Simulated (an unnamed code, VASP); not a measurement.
## PbS, level by level in two programs

```
Pb S
1.0
     0.00000    2.96575    2.96575
     2.96575    0.00000    2.96575
     2.96575    2.96575    0.00000
Pb S
1 1
Direct
  0.00000 0.00000 0.00000
  0.50000 0.50000 0.50000
```

Single points on this cell with VASP 6.6.1 and the unnamed code. Each row is one pair of runs. Alike in all rows: spin: off; smearing: fermi-dirac, width 0.05 eV; VASP's potentials, cutoff: VASP PAW PBE potentials, release 64 (Pb_d, S), 520 eV.

```csv
level,k mesh,"unnamed code's potentials, cutoff","pressure (GPa), VASP","pressure (GPa), the unnamed code"
PBEsol-based screened hybrid,4 × 4 × 4,"unnamed-code PAW, 420 eV",-0.9,-0.9
PBE0,4 × 4 × 4,"unnamed-code PAW, 420 eV",1.0,1.3
r2SCAN-based global hybrid,5 × 5 × 5,"unnamed-code PAW, 500 eV",0.1,0.4
```

Pressure (GPa): the two programs differ by at most 0.32.

The k mesh is coarse in some rows, so the values compare programs but aren't converged. Neither program's run includes spin-orbit coupling.

The unnamed code was a development build.
